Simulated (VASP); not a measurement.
# Ge in VASP: single point with LDA

Aim: the single point of Ge with LDA.

Everything below comes from runs of VASP 6.6.1. Logs are shortened: lines on timing, memory, paths and dates and some standing lists are left out, and cuts for length are marked.

## (1) The cell of the first run

The cell holds a slab with vacuum, 6 atoms: a = 3.975 Å, b = 3.975 Å, c = 23.303 Å, α = 90.00°, β = 90.00°, γ = 120.00°.

## (2) Single point, LDA

INCAR reads:

```
PREC = Accurate
ENCUT = 410
EDIFF = 1E-6
ISMEAR = -1
SIGMA = 0.02
LREAL = False
LASPH = True
NELM = 120
ALGO = Normal
ISIF = 2
LWAVE = False
LCHARG = False
LDIPOL = True
IDIPOL = 3
DIPOL = 0.5 0.5 0.500
GGA = CA
NBANDS = 51
GGA_COMPAT = False
NELMDL = -8
```

KPOINTS reads:

```
regular mesh
0
Gamma
  9 9 1
```

POSCAR reads:

```
Ge
1.0
    3.9751430018      0.0000000000      0.0000000000
   -1.9875715009      3.4425748232      0.0000000000
    0.0000000000      0.0000000000     23.3028000000
Ge
6
Direct
    0.0000000000      0.0000000000      0.3420761859
    0.3333333333      0.6666666667      0.3748806487
    0.3333333333      0.6666666667      0.4829060380
    0.6666666667      0.3333333333      0.5170939595
    0.6666666667      0.3333333333      0.6251193500
    0.0000000000      0.0000000000      0.6579238163
```

Potentials or basis: VASP PAW LDA potentials, release 64 (Ge_d).

Launch:

```
> cat potpaw_LDA.64/Ge_d/POTCAR > POTCAR
> mpirun -np 1 vasp_std > vasp.out
```

OUTCAR:

```text
PREC = Accurate
   ENCUT = 410
   EDIFF = 1E-6
   ISMEAR = -1
   LREAL = False
   LASPH = True
   NELM = 120
   ISIF = 2
   GGA = CA
   NELMDL = -8

 ion  position               nearest neighbor table
   1  0.000  0.000  0.342-   2 2.42   2 2.42   2 2.42
   2  0.333  0.667  0.375-   1 2.42   1 2.42   1 2.42   3 2.52
   3  0.333  0.667  0.483-   4 2.43   4 2.43   4 2.43   2 2.52
   4  0.667  0.333  0.517-   3 2.43   3 2.43   3 2.43   5 2.52
   5  0.667  0.333  0.625-   6 2.42   6 2.42   6 2.42   4 2.52
   6  0.000  0.000  0.658-   5 2.42   5 2.42   5 2.42

  LATTYP: Found a hexagonal cell.
 ALAT       =     3.9751430018
 C/A-ratio  =     5.8621287308

  Lattice vectors:

 A1 = (   3.9751430018,   0.0000000000,   0.0000000000)
 A2 = (  -1.9875715009,   3.4425748232,   0.0000000000)
 A3 = (   0.0000000000,   0.0000000000,  23.3028000000)

Analysis of symmetry for initial positions (statically):
=====================================================================
 Subroutine PRICEL returns:
 Original cell was already a primitive cell.

 Routine SETGRP: Setting up the symmetry group for a
 hexagonal supercell.

 Subroutine GETGRP returns: Found 12 space group operations
 (whereof 12 operations were pure point group operations)
 out of a pool of 24 trial point group operations.

The static configuration has the point symmetry D_3d.

Analysis of symmetry for dynamics (positions and initial velocities):
=====================================================================
 Subroutine PRICEL returns:
 Original cell was already a primitive cell.

 Routine SETGRP: Setting up the symmetry group for a
 hexagonal supercell.

 Subroutine GETGRP returns: Found 12 space group operations
 (whereof 12 operations were pure point group operations)
 out of a pool of 24 trial point group operations.

The dynamic configuration has the point symmetry D_3d.

 Subroutine INISYM returns: Found 12 space group operations
 (whereof 12 operations are pure point group operations),
 and found     1 'primitive' translations

----------------------------------------------------------------------------------------

                                     Primitive cell

  volume of cell :     318.8925

  direct lattice vectors                    reciprocal lattice vectors
     3.975143002  0.000000000  0.000000000     0.251563277  0.145240126  0.000000000
    -1.987571501  3.442574823  0.000000000     0.000000000  0.290480251  0.000000000
     0.000000000  0.000000000 23.302800000     0.000000000  0.000000000  0.042913298

  length of vectors
     3.975143002  3.975143002 23.302800000     0.290480251  0.290480251  0.042913298

  position of ions in fractional coordinates (direct lattice)
     0.000000000  0.000000000  0.342076186
     0.333333333  0.666666667  0.374880649
     0.333333333  0.666666667  0.482906038
     0.666666667  0.333333333  0.517093960
     0.666666667  0.333333333  0.625119350
     0.000000000  0.000000000  0.657923816

  ion indices of the primitive-cell ions
   primitive index   ion index
                 1           1
                 2           2
                 3           3
                 4           4
                 5           5
                 6           6

----------------------------------------------------------------------------------------

 KPOINTS: regular mesh

Automatic generation of k-mesh.
 Grid dimensions read from file:
 generate k-points for:    9    9    1

 Generating k-lattice:

  Cartesian coordinates                     Fractional coordinates (reciprocal lattice)
     0.027951475  0.016137792  0.000000000     0.111111111 -0.000000000  0.000000000
     0.000000000  0.032275583  0.000000000     0.000000000  0.111111111  0.000000000
     0.000000000  0.000000000  0.042913298     0.000000000  0.000000000  1.000000000

  Length of vectors
     0.032275583  0.032275583  0.042913298

  Shift w.r.t. Gamma in fractional coordinates (k-lattice)
     0.000000000  0.000000000  0.000000000

 Subroutine IBZKPT returns following result:
 ===========================================

 Found     12 irreducible k-points:

 Following reciprocal coordinates:
            Coordinates               Weight
  0.000000  0.000000  0.000000      1.000000
  0.111111  0.000000  0.000000      6.000000
  0.222222  0.000000  0.000000      6.000000
  0.333333  0.000000  0.000000      6.000000
  0.444444  0.000000  0.000000      6.000000
  0.111111  0.111111  0.000000      6.000000
  0.222222  0.111111  0.000000     12.000000
  0.333333  0.111111  0.000000     12.000000
  0.444444  0.111111  0.000000      6.000000
  0.222222  0.222222  0.000000      6.000000
  0.333333  0.222222  0.000000     12.000000
  0.333333  0.333333  0.000000      2.000000
   k-points           NKPTS =     12   k-points in BZ     NKDIM =     12   number of bands    NBANDS=     51
   number of dos      NEDOS =    301   number of ions     NIONS =      6
   total plane-waves  NPLWV = 125440
   dimension x,y,z NGX =    28 NGY =   28 NGZ =  160
   dimension x,y,z NGXF=    56 NGYF=   56 NGZF=  320
   ions per type =               6
   NGX,Y,Z   is equivalent  to a cutoff of  11.71, 11.71, 11.41 a.u.
   NGXF,Y,Z  is equivalent  to a cutoff of  23.42, 23.42, 22.83 a.u.
 SYSTEM =  unknown system
   PREC   = accura    normal or accurate (medium, high low for compatibility)
   ISTART =      0    job   : 0-new  1-cont  2-samecut
   ICHARG =      2    charge: 1-file 2-atom 10-const
   ISPIN  =      1    spin polarized calculation?
   LNONCOLLINEAR =      F non collinear calculations
   LSORBIT =      F    spin-orbit coupling
   LASPH  =      T    aspherical Exc in radial PAW
   ENCUT  =  410.0 eV  30.13 Ry    5.49 a.u.   6.56  6.56 38.47*2*pi/ulx,y,z
   NELM   =    120;   NELMIN=  2; NELMDL= -8     # of ELM steps
   EDIFF  = 0.1E-05   stopping-criterion for ELM
   LREAL  =      F    real-space projection
[... 7 lines left out ...]
   TEBEG  =    0.0;   TEEND  =   0.0 temperature during run
   PSTRESS=    0.0 pullay stress
   NELECT =      84.0000    total number of electrons
   NUPDOWN=      -1.0000    fix difference up-down
   EMIN   =  10.00;   EMAX   =-10.00  energy-range for DOS
   EFERMI =   0.00;   METHOD = LEGACY
   ISMEAR =    -1;   SIGMA  =   0.02  broadening in eV -4-tet -1-fermi 0-gaus
   EFERMI_NEDOS =   21; number of points for ismear=-14 and -15
   IALGO  =     38    algorithm
   IMIX   =      4    mixing-type and parameters
     AMIX     =   0.40;   BMIX     =  1.00
     AMIX_MAG =   1.60;   BMIX_MAG =  1.00
  volume/ion in A,a.u.               =      53.15       358.67
  Fermi-wavevector in a.u.,A,eV,Ry     =   1.049429  1.983134 14.984121  1.101302
  Thomas-Fermi vector in A             =   2.184392
   LORBIT       =      0    0 simple, 1 ext, 2 COOP (PROOUT), +10 PAW based schemes
   GGA     = CA    functional components
   LHFCALC =     F    Hartree Fock is set to
   AEXX    =    0.0000 exact exchange contribution
   IVDW    =     0    specifies the selected vdW correction
   LEPSILON=     F    determine dielectric tensor
   LRPA    =     F    only Hartree local field effects (RPA)
 non-spin polarized calculation
  energy-cutoff  :      410.00
  volume of cell :      318.89
 maximum number of plane-waves:      6089
 NGX is ok and might be reduce to    28

 number of electron      84.0000009 magnetization

 dipolmoment           0.000000      0.000000      0.000000 electrons x Angstroem

 Free energy of the ion-electron system (eV)
  ---------------------------------------------------
  ext. energy  EPLUGINS =         0.00000000
  ---------------------------------------------------
  free energy    TOTEN  =       -29.07797121 eV

  energy without entropy =      -29.07301633  energy(sigma->0) =      -29.07549377

 E-fermi :  -0.9543     XC(G=0):  -5.0080

 val. band max:       -0.9888831248   @ k =   0.2222   0.2222   0.0000
 cond. band min:      -0.9293838728   @ k =   0.3333   0.2222   0.0000
 fundamental gap:      0.0594992520
 Fermi energy:        -0.9543375935

 k-point     1 :       0.0000    0.0000    0.0000
  band No.  band energies     occupation
      1     -25.6380      2.00000
      2     -25.6380      2.00000
      3     -25.5936      2.00000
      4     -25.5777      2.00000
      5     -25.5735      2.00000
      6     -25.5735      2.00000
[... 43 lines left out ...]
     50       3.0914      0.00000
     51       3.1865      0.00000

 k-point     2 :       0.1111    0.0000    0.0000
  band No.  band energies     occupation
      1     -25.6434      2.00000
      2     -25.6410      2.00000
      3     -25.6001      2.00000
      4     -25.5745      2.00000
      5     -25.5673      2.00000
      6     -25.5625      2.00000
[... 43 lines left out ...]
     50       3.1610      0.00000
     51       3.5165      0.00000

 k-point     3 :       0.2222    0.0000    0.0000
  band No.  band energies     occupation
      1     -25.6505      2.00000
      2     -25.6462      2.00000
      3     -25.6115      2.00000
      4     -25.5709      2.00000
      5     -25.5550      2.00000
      6     -25.5433      2.00000
[... 43 lines left out ...]
     50       3.8728      0.00000
     51       4.1055      0.00000
[... 379 lines left out ...]
 k-point    11 :       0.3333    0.2222    0.0000
  band No.  band energies     occupation
      1     -25.6658      2.00000
      2     -25.6443      2.00000
      3     -25.6362      2.00000
      4     -25.5478      2.00000
      5     -25.5462      2.00000
      6     -25.5292      2.00000
[... 43 lines left out ...]
     50       4.2324      0.00000
     51       4.7978      0.00000

 k-point    12 :       0.3333    0.3333    0.0000
  band No.  band energies     occupation
      1     -25.6696      2.00000
      2     -25.6410      2.00000
      3     -25.6410      2.00000
      4     -25.5499      2.00000
      5     -25.5499      2.00000
      6     -25.5262      2.00000
[... 43 lines left out ...]
     50       5.3971      0.00000
     51       5.3972      0.00000

------------------------ aborting loop because EDIFF is reached ----------------------------------------

 vacuum level on the upper side and lower side of the slab       (xc-potential included)        -0.153        -0.153

  FORCE on cell =-STRESS in cart. coord.  units (eV):
  Direction    XX          YY          ZZ          XY          YZ          ZX
  --------------------------------------------------------------------------------------
  -------------------------------------------------------------------------------------
  Total       -0.5234933     -0.5234933     -0.2647357      0.0000000      0.0000000      0.0000000
  in kB       -2.6301313     -2.6301313     -1.3300835      0.0000000      0.0000000      0.0000000
  external PRESSURE =      -2.1967820 kB  Pullay stress =       0.0000000 kB

 VOLUME and BASIS-vectors are now :
 -----------------------------------------------------------------------------
  energy-cutoff  :      410.00
  volume of cell :      318.89
      direct lattice vectors                 reciprocal lattice vectors
     3.975143002  0.000000000  0.000000000     0.251563277  0.145240126  0.000000000
    -1.987571501  3.442574823  0.000000000     0.000000000  0.290480251  0.000000000
     0.000000000  0.000000000 23.302800000     0.000000000  0.000000000  0.042913298

 POSITION                                       TOTAL-FORCE (eV/Angst)
 -----------------------------------------------------------------------------------
      0.00000      0.00000      7.97133        -0.000000      0.000000     -0.012833
     -0.00000      2.29505      8.73577         0.000000      0.000000      0.001456
     -0.00000      2.29505     11.25306        -0.000000     -0.000000     -0.005920
      1.98757      1.14752     12.04974         0.000000      0.000000      0.005920
      1.98757      1.14752     14.56703        -0.000000     -0.000000     -0.001456
      0.00000      0.00000     15.33147         0.000000      0.000000      0.012833
 -----------------------------------------------------------------------------------
    total drift:                                0.000000      0.000000      0.000041

  FREE ENERGIE OF THE ION-ELECTRON SYSTEM (eV)
  ---------------------------------------------------
  free  energy   TOTEN  =       -29.0779712139 eV

  energy  without entropy=      -29.0730163283  energy(sigma->0) =      -29.07549377

 vacuum level on the upper side and lower side of the slab         3.795         3.795
```

Run time: 3.7 min. Hardware: 1 thread of Intel Xeon (Emerald Rapids), shared host; peak memory 0.31 GiB.

Results:

```
Free energy            : -29.0780 eV
Largest force          : 0.013 eV/Å
Band gap on the k mesh : zero (bands 42 and 43 overlap by 0.06 eV)
```

Forces on the atoms (eV/Å):
```
Ge   0.000  0.000 -0.013
Ge   0.000  0.000  0.001
Ge   0.000  0.000 -0.006
Ge   0.000  0.000  0.006
Ge   0.000  0.000 -0.001
Ge   0.000  0.000  0.013
```

The gap in the log of VASP goes by the Fermi energy; the results here count the filled bands.